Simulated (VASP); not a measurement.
Here is a VASP 6.6.1 calculation.

File INCAR:

```
SYSTEM = InP
PREC = Accurate
ENCUT = 500
EDIFF = 1E-6
ISMEAR = 0
SIGMA = 0.02
LREAL = .FALSE.
LASPH = .TRUE.
NELM = 120
ALGO = Normal
ISIF = 2
LWAVE = .FALSE.
LCHARG = .TRUE.
LELF = .TRUE.
LVHAR = .TRUE.
NBANDS = 16
GGA_COMPAT = .FALSE.
```

Contents of KPOINTS:

```
Automatic mesh
0
G
  10 10 10
  0 0 0
```

Contents of POSCAR:

```
InP
1.0
    0.0000000000      2.9134982537      2.9134982537
    2.9134982537      0.0000000000      2.9134982537
    2.9134982537      2.9134982537      0.0000000000
In P
1 1
Direct
    0.0000000000      0.0000000000      0.0000000000
    0.2500000000      0.2500000000      0.2500000000
```

Potentials or basis: VASP PAW LDA potentials, release 64 (In_d, P).

The run is started by

```bash
$ cat potpaw_LDA.64/In_d/POTCAR potpaw_LDA.64/P/POTCAR > POTCAR
$ mpirun -np 1 vasp_std > vasp.out
```

Question: Predict the band gap on the k mesh.

Answer: 0.61 eV.

Question: Estimate the pressure.

Answer: 0.0 GPa.

Caveat: semilocal functionals underestimate gaps, and a narrow one can read as zero; spin-orbit coupling is left out, which moves the levels of the heavy elements.

Time and hardware: the LDA single point behind this (2 atoms in its input) took 21 s of wall time on one MPI rank of Intel Xeon 8481C. The host was shared, so the time is rough.
